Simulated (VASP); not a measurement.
# Sb in VASP: single point with PBE+D4

Aim: the single point of Sb with PBE+D4.

All numbers are computed with VASP 6.6.1; they aren't measurements. Logs are shortened: lines on timing, memory, paths and dates and some standing lists are left out, and cuts for length are marked.

## (1) The cell of the first run

The cell holds a slab with vacuum, 2 atoms: a = 4.014 Å, b = 4.014 Å, c = 22.630 Å, α = 90.00°, β = 90.00°, γ = 120.00°.

## (2) Single point, PBE+D4

INCAR

```
SYSTEM = Sb
PREC = Accurate
ENCUT = 400
EDIFF = 1E-6
ISMEAR = 0
SIGMA = 0.04
LREAL = .False.
LASPH = .True.
NELM = 120
ALGO = Normal
ISIF = 2
LWAVE = .False.
LCHARG = .False.
LDIPOL = .True.
IDIPOL = 3
DIPOL = 0.5 0.5 0.619
GGA = PE
IVDW = 13
NBANDS = 12
GGA_COMPAT = .False.
NELMDL = -8
```

KPOINTS

```
regular mesh
0
Gamma
  12 12 1
  0 0 0
```

POSCAR

```
Sb
1.0
    4.0139394087      0.0000000000      0.0000000000
   -2.0069697043      3.4761734972      0.0000000000
    0.0000000000      0.0000000000     22.6300000000
Sb
2
Direct
    0.3333333333      0.6666666667      0.5815706505
    0.6666666667      0.3333333333      0.6556945461
```

Potentials or basis: VASP PAW PBE potentials, release 64 (Sb).

Started as:

```sh
cat potpaw_PBE.64/Sb/POTCAR > POTCAR
mpirun -np 1 vasp_std > vasp.out
```

OUTCAR:

```text
SYSTEM = Sb
   PREC = Accurate
   ENCUT = 400
   EDIFF = 1E-6
   ISMEAR = 0
   LREAL = .False.
   LASPH = .True.
   NELM = 120
   ISIF = 2
   GGA = PE
   IVDW = 13
   NELMDL = -8

 ion  position               nearest neighbor table
   1  0.333  0.667  0.582-   2 2.86   2 2.86   2 2.86
   2  0.667  0.333  0.656-   1 2.86   1 2.86   1 2.86

  LATTYP: Found a hexagonal cell.
 ALAT       =     4.0139394087
 C/A-ratio  =     5.6378529160

  Lattice vectors:

 A1 = (   4.0139394087,   0.0000000000,   0.0000000000)
 A2 = (  -2.0069697043,   3.4761734972,   0.0000000000)
 A3 = (   0.0000000000,   0.0000000000,  22.6300000000)

Analysis of symmetry for initial positions (statically):
=====================================================================
 Subroutine PRICEL returns:
 Original cell was already a primitive cell.

 Routine SETGRP: Setting up the symmetry group for a
 hexagonal supercell.

 Subroutine GETGRP returns: Found 12 space group operations
 (whereof  6 operations were pure point group operations)
 out of a pool of 24 trial point group operations.

The static configuration has the point symmetry C_3v.
 The point group associated with its full space group is D_3d.

Analysis of symmetry for dynamics (positions and initial velocities):
=====================================================================
 Subroutine PRICEL returns:
 Original cell was already a primitive cell.

 Routine SETGRP: Setting up the symmetry group for a
 hexagonal supercell.

 Subroutine GETGRP returns: Found 12 space group operations
 (whereof  6 operations were pure point group operations)
 out of a pool of 24 trial point group operations.

The dynamic configuration has the point symmetry C_3v.
 The point group associated with its full space group is D_3d.

 Subroutine INISYM returns: Found 12 space group operations
 (whereof  6 operations are pure point group operations),
 and found     1 'primitive' translations

----------------------------------------------------------------------------------------

                                     Primitive cell

  volume of cell :     315.7598

  direct lattice vectors                    reciprocal lattice vectors
     4.013939409  0.000000000  0.000000000     0.249131812  0.143836319  0.000000000
    -2.006969704  3.476173497  0.000000000     0.000000000  0.287672638  0.000000000
     0.000000000  0.000000000 22.630000000     0.000000000  0.000000000  0.044189129

  length of vectors
     4.013939409  4.013939409 22.630000000     0.287672638  0.287672638  0.044189129

  position of ions in fractional coordinates (direct lattice)
     0.333333333  0.666666667  0.581570650
     0.666666667  0.333333333  0.655694546

  ion indices of the primitive-cell ions
   primitive index   ion index
                 1           1
                 2           2

----------------------------------------------------------------------------------------

 KPOINTS: regular mesh

Automatic generation of k-mesh.
 Grid dimensions read from file:
 generate k-points for:   12   12    1

 Generating k-lattice:

  Cartesian coordinates                     Fractional coordinates (reciprocal lattice)
     0.020760984  0.011986360  0.000000000     0.083333333  0.000000000  0.000000000
     0.000000000  0.023972720  0.000000000     0.000000000  0.083333333  0.000000000
     0.000000000  0.000000000  0.044189129     0.000000000  0.000000000  1.000000000

  Length of vectors
     0.023972720  0.023972720  0.044189129

  Shift w.r.t. Gamma in fractional coordinates (k-lattice)
     0.000000000  0.000000000  0.000000000

 Subroutine IBZKPT returns following result:
 ===========================================

 Found     19 irreducible k-points:

 Following reciprocal coordinates:
            Coordinates               Weight
  0.000000  0.000000  0.000000      1.000000
  0.083333  0.000000  0.000000      6.000000
  0.166667  0.000000  0.000000      6.000000
  0.250000  0.000000  0.000000      6.000000
  0.333333 -0.000000  0.000000      6.000000
  0.416667 -0.000000  0.000000      6.000000
[... 11 lines left out ...]
  0.333333  0.250000  0.000000     12.000000
  0.333333  0.333333  0.000000      2.000000
   k-points           NKPTS =     19   k-points in BZ     NKDIM =     19   number of bands    NBANDS=     12
   number of dos      NEDOS =    301   number of ions     NIONS =      2
   total plane-waves  NPLWV = 117600
   dimension x,y,z NGX =    28 NGY =   28 NGZ =  150
   dimension x,y,z NGXF=    56 NGYF=   56 NGZF=  300
   ions per type =               2
   NGX,Y,Z   is equivalent  to a cutoff of  11.60, 11.60, 11.02 a.u.
   NGXF,Y,Z  is equivalent  to a cutoff of  23.19, 23.19, 22.04 a.u.
 SYSTEM =  Sb
   PREC   = accura    normal or accurate (medium, high low for compatibility)
   ISTART =      0    job   : 0-new  1-cont  2-samecut
   ICHARG =      2    charge: 1-file 2-atom 10-const
   ISPIN  =      1    spin polarized calculation?
   LNONCOLLINEAR =      F non collinear calculations
   LSORBIT =      F    spin-orbit coupling
   LASPH  =      T    aspherical Exc in radial PAW
   ENCUT  =  400.0 eV  29.40 Ry    5.42 a.u.   6.55  6.55 36.90*2*pi/ulx,y,z
   NELM   =    120;   NELMIN=  2; NELMDL= -8     # of ELM steps
   EDIFF  = 0.1E-05   stopping-criterion for ELM
   LREAL  =      F    real-space projection
[... 7 lines left out ...]
   TEBEG  =    0.0;   TEEND  =   0.0 temperature during run
   PSTRESS=    0.0 pullay stress
   NELECT =      10.0000    total number of electrons
   NUPDOWN=      -1.0000    fix difference up-down
   EMIN   =  10.00;   EMAX   =-10.00  energy-range for DOS
   EFERMI =   0.00;   METHOD = LEGACY
   ISMEAR =     0;   SIGMA  =   0.04  broadening in eV -4-tet -1-fermi 0-gaus
   EFERMI_NEDOS =   21; number of points for ismear=-14 and -15
   IALGO  =     38    algorithm
   IMIX   =      4    mixing-type and parameters
     AMIX     =   0.40;   BMIX     =  1.00
     AMIX_MAG =   1.60;   BMIX_MAG =  1.00
  volume/ion in A,a.u.               =     157.88      1065.43
  Fermi-wavevector in a.u.,A,eV,Ry     =   0.517952  0.978787  3.650088  0.268274
  Thomas-Fermi vector in A             =   1.534612
   LORBIT       =      0    0 simple, 1 ext, 2 COOP (PROOUT), +10 PAW based schemes
   GGA     = PE    functional components
   LHFCALC =     F    Hartree Fock is set to
   AEXX    =    0.0000 exact exchange contribution
   IVDW    =    13    specifies the selected vdW correction
   LEPSILON=     F    determine dielectric tensor
   LRPA    =     F    only Hartree local field effects (RPA)
 non-spin polarized calculation
 Gauss-broadening in eV      SIGMA  =   0.04
  energy-cutoff  :      400.00
  volume of cell :      315.76
 maximum number of plane-waves:      5809
 NGX is ok and might be reduce to    28

 number of electron      10.0000000 magnetization

 dipolmoment           0.000000      0.000000     -0.000001 electrons x Angstroem

 number of electron       9.9999999 magnetization

 dipolmoment           0.000000      0.000000      0.000001 electrons x Angstroem

 Free energy of the ion-electron system (eV)
  ---------------------------------------------------
  ext. energy  EPLUGINS =         0.00000000
  ---------------------------------------------------
  free energy    TOTEN  =        -8.08237256 eV

  energy without entropy =       -8.08237256  energy(sigma->0) =       -8.08237256

 E-fermi :  -2.1788     XC(G=0):  -2.4441

 val. band max:       -2.3589954027   @ k =   0.0000   0.0000   0.0000
 cond. band min:      -1.3558222298   @ k =   0.3333  -0.0000   0.0000
 fundamental gap:      1.0031731729
 Fermi energy:        -2.1787636677

 k-point     1 :       0.0000    0.0000    0.0000
  band No.  band energies     occupation
      1     -14.1249      2.00000
      2      -9.0547      2.00000
      3      -3.4338      2.00000
      4      -2.3590      2.00000
      5      -2.3590      2.00000
      6      -0.6561      0.00000
      7       0.4033      0.00000
      8       0.4033      0.00000
      9       1.6256      0.00000
     10       1.8748      0.00000
     11       2.5073      0.00000
     12       2.9075      0.00000

 k-point     2 :       0.0833    0.0000    0.0000
  band No.  band energies     occupation
      1     -14.0457      2.00000
      2      -9.0366      2.00000
      3      -3.3906      2.00000
      4      -3.1471      2.00000
      5      -2.5495      2.00000
      6      -0.2171      0.00000
      7       0.3351      0.00000
      8       0.5749      0.00000
      9       1.7515      0.00000
     10       1.9634      0.00000
     11       2.5916      0.00000
     12       2.9990      0.00000

 k-point     3 :       0.1667    0.0000    0.0000
  band No.  band energies     occupation
      1     -13.8104      2.00000
      2      -9.0154      2.00000
      3      -4.3388      2.00000
      4      -3.2908      2.00000
      5      -2.9663      2.00000
      6      -0.6887      0.00000
      7       0.8876      0.00000
      8       0.9345      0.00000
      9       2.0190      0.00000
     10       2.2425      0.00000
     11       2.8315      0.00000
     12       3.2440      0.00000

 k-point     4 :       0.2500    0.0000    0.0000
  band No.  band energies     occupation
      1     -13.4277      2.00000
      2      -9.1068      2.00000
      3      -5.3015      2.00000
      4      -3.4033      2.00000
      5      -3.2596      2.00000
      6      -1.2201      0.00000
      7       0.9830      0.00000
      8       1.0745      0.00000
      9       2.2299      0.00000
     10       2.6366      0.00000
     11       3.2074      0.00000
     12       3.5912      0.00000

 k-point     5 :       0.3333   -0.0000    0.0000
  band No.  band energies     occupation
      1     -12.9208      2.00000
      2      -9.4710      2.00000
      3      -5.7800      2.00000
      4      -3.7571      2.00000
      5      -3.5109      2.00000
      6      -1.3558      0.00000
      7       0.4912      0.00000
      8       1.0991      0.00000
      9       2.7148      0.00000
     10       2.8768      0.00000
     11       3.5349      0.00000
     12       4.0525      0.00000
[... 153 lines left out ...]
      1     -11.7988      2.00000
      2     -10.5183      2.00000
      3      -5.8334      2.00000
      4      -4.7641      2.00000
      5      -4.1867      2.00000
      6      -0.6881      0.00000
      7       0.4727      0.00000
      8       0.6174      0.00000
      9       2.8844      0.00000
     10       4.5585      0.00000
     11       4.7363      0.00000
     12       4.8815      0.00000

 k-point    17 :       0.2500    0.2500    0.0000
  band No.  band energies     occupation
      1     -12.1687      2.00000
      2     -10.0778      2.00000
      3      -5.7139      2.00000
      4      -5.2593      2.00000
      5      -3.7250      2.00000
      6      -0.7139      0.00000
      7       0.0712      0.00000
      8       1.4385      0.00000
      9       3.7147      0.00000
     10       3.7238      0.00000
     11       4.2387      0.00000
     12       4.3697      0.00000

 k-point    18 :       0.3333    0.2500    0.0000
  band No.  band energies     occupation
      1     -11.6280      2.00000
      2     -10.6023      2.00000
      3      -6.0717      2.00000
      4      -4.8705      2.00000
      5      -4.1392      2.00000
      6      -1.0638      0.00000
      7       0.5549      0.00000
      8       1.1538      0.00000
      9       3.8259      0.00000
     10       4.2491      0.00000
     11       4.5370      0.00000
     12       5.0953      0.00000

 k-point    19 :       0.3333    0.3333    0.0000
  band No.  band energies     occupation
      1     -11.0990      2.00000
      2     -11.0990      2.00000
      3      -6.2580      2.00000
      4      -4.4946      2.00000
      5      -4.4946      2.00000
      6      -1.2879      0.00000
      7       0.9651      0.00000
      8       0.9651      0.00000
      9       3.9878      0.00000
     10       4.9756      0.00000
     11       4.9756      0.00000
     12       5.4516      0.00000

------------------------ aborting loop because EDIFF is reached ----------------------------------------

 vacuum level on the upper side and lower side of the slab       (xc-potential included)        -0.008        -0.008

  DFT-D4 for vdW energy calculation

  Edisp (eV):   -0.56667

  FORCE on cell =-STRESS in cart. coord.  units (eV):
  Direction    XX          YY          ZZ          XY          YZ          ZX
  --------------------------------------------------------------------------------------
  -------------------------------------------------------------------------------------
  Total       0.38621     0.38621     0.01023     0.00000    -0.00000    -0.00000
  in kB       1.95966     1.95966     0.05190     0.00000    -0.00000    -0.00000
  external pressure =        1.32 kB  Pullay stress =        0.00 kB

 VOLUME and BASIS-vectors are now :
 -----------------------------------------------------------------------------
  energy-cutoff  :      400.00
  volume of cell :      315.76
      direct lattice vectors                 reciprocal lattice vectors
     4.013939409  0.000000000  0.000000000     0.249131812  0.143836319  0.000000000
    -2.006969704  3.476173497  0.000000000     0.000000000  0.287672638  0.000000000
     0.000000000  0.000000000 22.630000000     0.000000000  0.000000000  0.044189129

 POSITION                                       TOTAL-FORCE (eV/Angst)
 -----------------------------------------------------------------------------------
     -0.00000      2.31745     13.16094         0.000000     -0.000000     -0.003632
      2.00697      1.15872     14.83837        -0.000000      0.000000      0.003632
 -----------------------------------------------------------------------------------
    total drift:                                0.000000      0.000000      0.000003

  FREE ENERGIE OF THE ION-ELECTRON SYSTEM (eV)
  ---------------------------------------------------
  free  energy   TOTEN  =        -8.6490441189 eV

  energy  without entropy=       -8.6490441189  energy(sigma->0) =       -8.64904412

 vacuum level on the upper side and lower side of the slab         2.130         2.129
```

Run time: 49 s. Hardware: 1 thread of Intel Xeon 8481C, shared host; peak memory 0.31 GiB.

What came out:

| Quantity | Value |
| --- | --- |
| Free energy | -8.6490 eV |
| Largest force | 0.004 eV/Å |
| Band gap on the k mesh | 1.00 eV (least direct gap 1.70 eV) |
| Dispersion energy per atom | -0.283 eV |

Forces on the atoms (eV/Å):
```
Sb   0.000  0.000 -0.004
Sb   0.000  0.000  0.004
```

Caveat: spin-orbit coupling is left out, which moves the levels of the heavy elements.
